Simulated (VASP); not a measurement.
# Ga2O3 (R-3c) in VASP: relaxation of cell and atoms with LDA

Aim: the relaxation of cell and atoms of Ga2O3 with LDA.

Everything below comes from runs of VASP 6.6.1. Logs are shortened: lines on timing, memory, paths and dates and some standing lists are left out, and cuts for length are marked.

## (1) The cell of the first run

The structure is trigonal, space group R-3c (No. 167). Conventional cell: a = 5.000 Å, b = 5.000 Å, c = 13.470 Å, α = 90.00°, β = 90.00°, γ = 120.00°. Ga (site symmetry 3) has 6 O at 1.93 to 2.08 Å within 2.6 Å. O (site symmetry 2) has 4 Ga at 1.93 to 2.08 Å and 8 O at 2.64 to 2.84 Å within 2.9 Å.

## (2) Relaxation of cell and atoms, LDA

INCAR reads:

```
ALGO = Normal
EDIFF = 1E-7
EDIFFG = -0.002
ENCUT = 600
GGA = CA
GGA_COMPAT = False
IBRION = 2
ISIF = 3
ISMEAR = 0
LASPH = True
LCHARG = False
LREAL = False
LWAVE = False
NELM = 120
NELMIN = 4
NSW = 100
PREC = Accurate
SIGMA = 0.02
```

KPOINTS reads:

```
k-points
0
Gamma
  6 6 6
```

POSCAR reads:

```
Ga2O3
1.0
    2.5000000000      1.4433757000      4.4900000000
   -2.5000000000      1.4433757000      4.4900000000
    0.0000000000     -2.8867513000      4.4900000000
Ga O
4 6
Direct
    0.3550000000      0.3550000000      0.3550000000
    0.1450000000      0.1450000000      0.1450000000
    0.6450000000      0.6450000000      0.6450000000
    0.8550000000      0.8550000000      0.8550000000
    0.5550000000      0.9450000000      0.2500000000
    0.2500000000      0.5550000000      0.9450000000
    0.9450000000      0.2500000000      0.5550000000
    0.4450000000      0.0550000000      0.7500000000
    0.7500000000      0.4450000000      0.0550000000
    0.0550000000      0.7500000000      0.4450000000
```

Potentials or basis: VASP PAW LDA potentials, release 64 (Ga_d, O).

Started as:

```bash
> cat potpaw_LDA.64/Ga_d/POTCAR potpaw_LDA.64/O/POTCAR > POTCAR
> mpirun -np 1 vasp_std > vasp.out
```

OUTCAR:

```text
EDIFF = 1E-7
   EDIFFG = -0.002
   ENCUT = 600
   GGA = CA
   IBRION = 2
   ISIF = 3
   ISMEAR = 0
   LASPH = True
   LREAL = False
   NELM = 120
   NELMIN = 4
   NSW = 100
   PREC = Accurate

 ion  position               nearest neighbor table
   1  0.355  0.355  0.355-   8 1.93   9 1.93  10 1.93   6 2.08   5 2.08   7 2.08   2 2.83
   2  0.145  0.145  0.145-   8 1.93  10 1.93   9 1.93   7 2.08   5 2.08   6 2.08   1 2.83
   3  0.645  0.645  0.645-   5 1.93   6 1.93   7 1.93   9 2.08   8 2.08  10 2.08   4 2.83
   4  0.855  0.855  0.855-   5 1.93   7 1.93   6 1.93  10 2.08   8 2.08   9 2.08   3 2.83
   5  0.555  0.945  0.250-   3 1.93   4 1.93   1 2.08   2 2.08
   6  0.250  0.555  0.945-   3 1.93   4 1.93   1 2.08   2 2.08
   7  0.945  0.250  0.555-   4 1.93   3 1.93   2 2.08   1 2.08
   8  0.445  0.055  0.750-   1 1.93   2 1.93   3 2.08   4 2.08
   9  0.750  0.445  0.055-   1 1.93   2 1.93   3 2.08   4 2.08
  10  0.055  0.750  0.445-   2 1.93   1 1.93   4 2.08   3 2.08

  LATTYP: Found a trigonal (rhomboedric) cell.
 ALAT       =     5.3379240732
 COS(alpha) =     0.5613024302

  Lattice vectors:

 A1 = (   2.5000000000,   1.4433757000,   4.4900000000)
 A2 = (  -2.5000000000,   1.4433757000,   4.4900000000)
 A3 = (   0.0000000000,  -2.8867513000,   4.4900000000)

Analysis of symmetry for initial positions (statically):
=====================================================================
 Subroutine PRICEL returns:
 Original cell was already a primitive cell.

 Routine SETGRP: Setting up the symmetry group for a
 trigonal (rhombohedral) supercell.

 Subroutine GETGRP returns: Found 12 space group operations
 (whereof  6 operations were pure point group operations)
 out of a pool of 12 trial point group operations.

The static configuration has the point symmetry S_6 .
 The point group associated with its full space group is D_3d.

Analysis of symmetry for dynamics (positions and initial velocities):
=====================================================================
 Subroutine PRICEL returns:
 Original cell was already a primitive cell.

 Routine SETGRP: Setting up the symmetry group for a
 trigonal (rhombohedral) supercell.

 Subroutine GETGRP returns: Found 12 space group operations
 (whereof  6 operations were pure point group operations)
 out of a pool of 12 trial point group operations.

The dynamic configuration has the point symmetry S_6 .
 The point group associated with its full space group is D_3d.

 Subroutine INISYM returns: Found 12 space group operations
 (whereof  6 operations are pure point group operations),
 and found     1 'primitive' translations

----------------------------------------------------------------------------------------

                                     Primitive cell

  volume of cell :      97.2114

  direct lattice vectors                    reciprocal lattice vectors
     2.500000000  1.443375700  4.490000000     0.200000000  0.115470054  0.074239049
    -2.500000000  1.443375700  4.490000000    -0.200000000  0.115470054  0.074239049
     0.000000000 -2.886751300  4.490000000     0.000000000 -0.230940109  0.074239051

  length of vectors
     5.337924073  5.337924073  5.337924041     0.242579409  0.242579409  0.242579411

  position of ions in fractional coordinates (direct lattice)
     0.355000000  0.355000000  0.355000000
     0.145000000  0.145000000  0.145000000
     0.645000000  0.645000000  0.645000000
     0.855000000  0.855000000  0.855000000
     0.555000000  0.945000000  0.250000000
     0.250000000  0.555000000  0.945000000
     0.945000000  0.250000000  0.555000000
     0.445000000  0.055000000  0.750000000
     0.750000000  0.445000000  0.055000000
     0.055000000  0.750000000  0.445000000

  ion indices of the primitive-cell ions
   primitive index   ion index
                 1           1
                 2           2
                 3           3
                 4           4
                 5           5
                 6           6
                 7           7
                 8           8
                 9           9
                10          10

----------------------------------------------------------------------------------------

 KPOINTS: k-points

Automatic generation of k-mesh.
 Grid dimensions read from file:
 generate k-points for:    6    6    6

 Generating k-lattice:

  Cartesian coordinates                     Fractional coordinates (reciprocal lattice)
     0.033333333  0.019245009  0.012373175     0.166666667  0.000000000 -0.000000000
    -0.033333333  0.019245009  0.012373175     0.000000000  0.166666667 -0.000000000
     0.000000000 -0.038490018  0.012373175    -0.000000000 -0.000000000  0.166666667

  Length of vectors
     0.040429902  0.040429902  0.040429902

  Shift w.r.t. Gamma in fractional coordinates (k-lattice)
     0.000000000  0.000000000  0.000000000

 Subroutine IBZKPT returns following result:
 ===========================================

 Found     32 irreducible k-points:

 Following reciprocal coordinates:
            Coordinates               Weight
  0.000000  0.000000  0.000000      1.000000
  0.166667 -0.000000  0.000000      6.000000
  0.333333  0.000000  0.000000      6.000000
  0.500000  0.000000  0.000000      3.000000
  0.166667  0.166667  0.000000      6.000000
  0.333333  0.166667  0.000000     12.000000
[... 16 lines left out ...]
  0.500000  0.500000  0.166667      6.000000
 -0.333333  0.500000  0.166667     12.000000
 [... further k-points ...]
   k-points           NKPTS =     32   k-points in BZ     NKDIM =     32   number of bands    NBANDS=     52
   number of dos      NEDOS =    301   number of ions     NIONS =     10
   total plane-waves  NPLWV = 110592
   dimension x,y,z NGX =    48 NGY =   48 NGZ =   48
   dimension x,y,z NGXF=    96 NGYF=   96 NGZF=   96
   ions per type =               4   6
   NGX,Y,Z   is equivalent  to a cutoff of  14.95, 14.95, 14.95 a.u.
   NGXF,Y,Z  is equivalent  to a cutoff of  29.90, 29.90, 29.90 a.u.
 SYSTEM =  unknown system
   PREC   = accura    normal or accurate (medium, high low for compatibility)
   ISTART =      0    job   : 0-new  1-cont  2-samecut
   ICHARG =      2    charge: 1-file 2-atom 10-const
   ISPIN  =      1    spin polarized calculation?
   LNONCOLLINEAR =      F non collinear calculations
   LSORBIT =      F    spin-orbit coupling
   LASPH  =      T    aspherical Exc in radial PAW
   ENCUT  =  600.0 eV  44.10 Ry    6.64 a.u.  10.66 10.66 10.66*2*pi/ulx,y,z
   NELM   =    120;   NELMIN=  4; NELMDL= -5     # of ELM steps
   EDIFF  = 0.1E-06   stopping-criterion for ELM
   LREAL  =      F    real-space projection
   EDIFFG = -.2E-02   stopping-criterion for IOM
   NSW    =    100    number of steps for IOM
   IBRION =      2    ionic relax: 0-MD 1-quasi-New 2-CG
   NFREE  =      1    steps in history (QN), initial steepest desc. (CG)
   ISIF   =      3    stress and relaxation
   ISYM   =      2    0-nonsym 1-usesym 2-fastsym
   POTIM  = 0.5000    time-step for ionic-motion
   TEBEG  =    0.0;   TEEND  =   0.0 temperature during run
   PSTRESS=    0.0 pullay stress
   NELECT =      88.0000    total number of electrons
   NUPDOWN=      -1.0000    fix difference up-down
   EMIN   =  10.00;   EMAX   =-10.00  energy-range for DOS
   EFERMI =   0.00;   METHOD = LEGACY
   ISMEAR =     0;   SIGMA  =   0.02  broadening in eV -4-tet -1-fermi 0-gaus
   EFERMI_NEDOS =   21; number of points for ismear=-14 and -15
   IALGO  =     38    algorithm
   IMIX   =      4    mixing-type and parameters
     AMIX     =   0.40;   BMIX     =  1.00
     AMIX_MAG =   1.60;   BMIX_MAG =  1.00
  volume/ion in A,a.u.               =       9.72        65.60
  Fermi-wavevector in a.u.,A,eV,Ry     =   1.583665  2.992693 34.123353  2.507996
  Thomas-Fermi vector in A             =   2.683401
   LORBIT       =      0    0 simple, 1 ext, 2 COOP (PROOUT), +10 PAW based schemes
   GGA     = CA    functional components
   LHFCALC =     F    Hartree Fock is set to
   AEXX    =    0.0000 exact exchange contribution
   IVDW    =     0    specifies the selected vdW correction
   LEPSILON=     F    determine dielectric tensor
   LRPA    =     F    only Hartree local field effects (RPA)
 conjugate gradient relaxation of ions
 non-spin polarized calculation
 Gauss-broadening in eV      SIGMA  =   0.02
  energy-cutoff  :      600.00
  volume of cell :       97.21
 maximum number of plane-waves:      3266
 NGX is ok and might be reduce to    48
   NGX = 21   NGY = 21   NGZ = 21

--------------------------------------- Ionic step        1  -------------------------------------------

 number of electron      88.0000005 magnetization

 Free energy of the ion-electron system (eV)
  ---------------------------------------------------
  ext. energy  EPLUGINS =         0.00000000
  ---------------------------------------------------
  free energy    TOTEN  =       -68.24330146 eV

  energy without entropy =      -68.24330146  energy(sigma->0) =      -68.24330146

------------------------ aborting loop because EDIFF is reached ----------------------------------------

  FORCE on cell =-STRESS in cart. coord.  units (eV):
  Direction    XX          YY          ZZ          XY          YZ          ZX
  --------------------------------------------------------------------------------------
  -------------------------------------------------------------------------------------
  Total       -3.6026721     -3.6026721     -3.3454535     -0.0000000     -0.0000000      0.0000000
  in kB      -59.3770122    -59.3770117    -55.1376943     -0.0000000     -0.0000004      0.0000000
  external PRESSURE =     -57.9639061 kB  Pullay stress =       0.0000000 kB
[... 113 lines left out ...]
  FREE ENERGIE OF THE ION-ELECTRON SYSTEM (eV)
  ---------------------------------------------------
  free  energy   TOTEN  =       -68.2928863725 eV

  energy  without entropy=      -68.2928863725  energy(sigma->0) =      -68.29288637

[... ionic steps 4 to 8 ...]

--------------------------------------- Ionic step        9  -------------------------------------------

 number of electron      88.0000001 magnetization

------------------------ aborting loop because EDIFF is reached ----------------------------------------
[... 83 lines left out ...]
--------------------------------------- Ionic step       11  -------------------------------------------

 number of electron      88.0000002 magnetization

 Free energy of the ion-electron system (eV)
  ---------------------------------------------------
  ext. energy  EPLUGINS =         0.00000000
  ---------------------------------------------------
  free energy    TOTEN  =       -68.29675185 eV

  energy without entropy =      -68.29675185  energy(sigma->0) =      -68.29675185

 E-fermi :   4.5943     XC(G=0): -12.8593

 val. band max:        4.4733379572   @ k =  -0.1667   0.1667   0.0000
 cond. band min:       7.4583129068   @ k =   0.0000   0.0000   0.0000
 fundamental gap:      2.9849749495
 Fermi energy:         4.5943016444

 k-point     1 :       0.0000    0.0000    0.0000
  band No.  band energies     occupation
      1     -14.4917      2.00000
      2     -12.3381      2.00000
      3     -12.3381      2.00000
      4     -12.2824      2.00000
      5     -12.2659      2.00000
      6     -12.2659      2.00000
[... 1309 lines left out ...]
     51      14.3636      0.00000
     52      15.2293      0.00000

 [... further k-points ...]

------------------------ aborting loop because EDIFF is reached ----------------------------------------

  FORCE on cell =-STRESS in cart. coord.  units (eV):
  Direction    XX          YY          ZZ          XY          YZ          ZX
  --------------------------------------------------------------------------------------
  -------------------------------------------------------------------------------------
  Total       -0.0024123     -0.0024123     -0.0087778     -0.0000000     -0.0000000      0.0000000
  in kB       -0.0407983     -0.0407983     -0.1484537     -0.0000000     -0.0000000      0.0000000
  external PRESSURE =      -0.0766835 kB  Pullay stress =       0.0000000 kB
[... 25 lines left out ...]
  FREE ENERGIE OF THE ION-ELECTRON SYSTEM (eV)
  ---------------------------------------------------
  free  energy   TOTEN  =       -68.2967518509 eV

  energy  without entropy=      -68.2967518509  energy(sigma->0) =      -68.29675185

 reached required accuracy - stopping structural energy minimisation
```

Run time: 14 min. Hardware: 1 thread of Intel Xeon 6975P-C (Granite Rapids), shared host; peak memory 0.36 GiB.

What came out:

* Free energy: -68.2968 eV
* Relaxed volume: 9.47 Å³/atom
* Relaxed cell: a = 5.286 Å, b = 5.286 Å, c = 5.286 Å, α = 55.98°, β = 55.98°, γ = 55.98°
* Space group after relaxing (to 0.1 Å): R-3c (No. 167)
* Energy gained by relaxing: 5.3 meV/atom
* Ionic steps: 11
* Pressure after relaxing: 0.0 GPa
* Band gap on the k mesh: 2.98 eV (least direct gap 3.26 eV)

The path:
```
step  energy change (eV)  largest force (eV/Å)  pressure (GPa)  volume (Å³)
   1              0.0000                0.1911           -5.80        97.21
   2             -0.0031                0.0710            6.54        92.35
   3             -0.0496                0.1124            0.17        94.70
   4             -0.0496                0.1105            0.30        94.65
   5             -0.0524                0.0573            0.14        94.69
   6             -0.0528                0.0603            0.09        94.72
   7             -0.0533                0.0186           -0.13        94.80
   8             -0.0534                0.0046           -0.22        94.83
   9             -0.0534                0.0097            0.17        94.66
  10             -0.0534                0.0037            0.01        94.73
  11             -0.0535                0.0011           -0.01        94.73
```

Final structure:
```xyz
10
Lattice="2.4810 1.4324 4.4429 -2.4810 1.4324 4.4429 0.0000 -2.8648 4.4429" Properties=species:S:1:pos:R:3 pbc="T T T"
Ga    0.0000    0.0000    4.7413
Ga    0.0000    0.0000    1.9230
Ga    0.0000    0.0000    8.5873
Ga    0.0000    0.0000   11.4056
O    -0.9799    1.4324    7.7750
O    -0.7505   -1.5648    7.7750
O     1.7304    0.1324    7.7750
O     0.9799   -1.4324    5.5536
O     0.7505    1.5648    5.5536
O    -1.7304   -0.1324    5.5536
```

Levels at points of the mesh, in eV from the valence-band top:
```
           k point  band 41  band 42  band 43  band 44  band 45  band 46  band 47  band 48
(0.00, 0.00, 0.00)    -0.32    -0.32    -0.27    -0.27     2.99     6.68     6.75     8.86
(0.50, 0.00, 0.00)    -1.03    -1.03    -0.16    -0.16     6.49     6.49     6.76     6.76
(0.50, 0.50, 0.00)    -0.90    -0.71    -0.25    -0.15     6.66     6.82     7.57     7.80
(0.50, 0.50, 0.50)    -0.31    -0.31    -0.31    -0.31     5.97     5.97     7.85     7.85
```

A k mesh can miss the band edges.
